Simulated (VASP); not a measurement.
# Ga2SnSe: single point with PBE

Crystal: Ga2SnSe.

```
Ga Sn Se
1.0
     3.75034    0.00000    0.00000
    -1.87517    3.24789    0.00000
     0.00000    0.00000    7.56179
Ga Sn Se
2 1 1
Direct
  0.00000 0.00000 0.72754
  0.00000 0.00000 0.27246
  0.33333 0.66667 0.00000
  0.66667 0.33333 0.50000
```

The cell was generated, and may not be a known phase.

| Quantity | Value |
| --- | --- |
| Program | VASP 6.6.1 |
| Task | single point |
| Functional | PBE |
| Potentials or basis | VASP PAW PBE potentials, release 64 (Ga_d, Sn_d, Se) |
| Cutoff | 500 eV |
| k mesh | 6 × 6 × 2 |
| Occupations | gaussian, width 0.1 eV |
| Spin | no spin polarisation |
| Dipole correction | no |
| Further INCAR settings | ALGO = Normal; EDIFF = 1e-06; NBANDS = 31 |

* Pressure: 0.8 GPa
* Largest force: 0.060 eV/Å
* Band gap on the k mesh: zero (bands 23 and 24 overlap by 5.03 eV)

Forces on the atoms (eV/Å):
```
Ga   0.000  0.000  0.060
Ga   0.000  0.000 -0.060
Sn   0.000  0.000  0.000
Se   0.000  0.000  0.000
```

Stress tensor (GPa, compression positive):
```
 1.47  0.00  0.00
 0.00  1.47  0.00
 0.00  0.00 -0.69
```

Levels at points of the mesh, in eV from the Fermi level:
```csv
k point,band 20,band 21,band 22,band 23,band 24,band 25
"(0.00, 0.00, 0.00)",-2.21,-1.41,-1.41,3.01,3.01,3.22
"(0.50, 0.00, 0.00)",-4.66,-4.14,-2.67,0.47,0.66,1.28
"(0.00, 0.00, 0.50)",-1.41,-1.41,0.77,1.82,3.15,3.15
"(0.50, 0.00, 0.50)",-2.95,-2.61,-2.20,-1.70,-1.38,0.61
```

Run time: 34 s on 1 thread of Intel Xeon 8481C (shared host), peak memory 0.21 GiB.

Caveat: the k points lie up to 0.42 Å⁻¹ apart, too coarse for converged energies and pressures of a metal; spin-orbit coupling is left out, which moves the levels of the heavy elements.
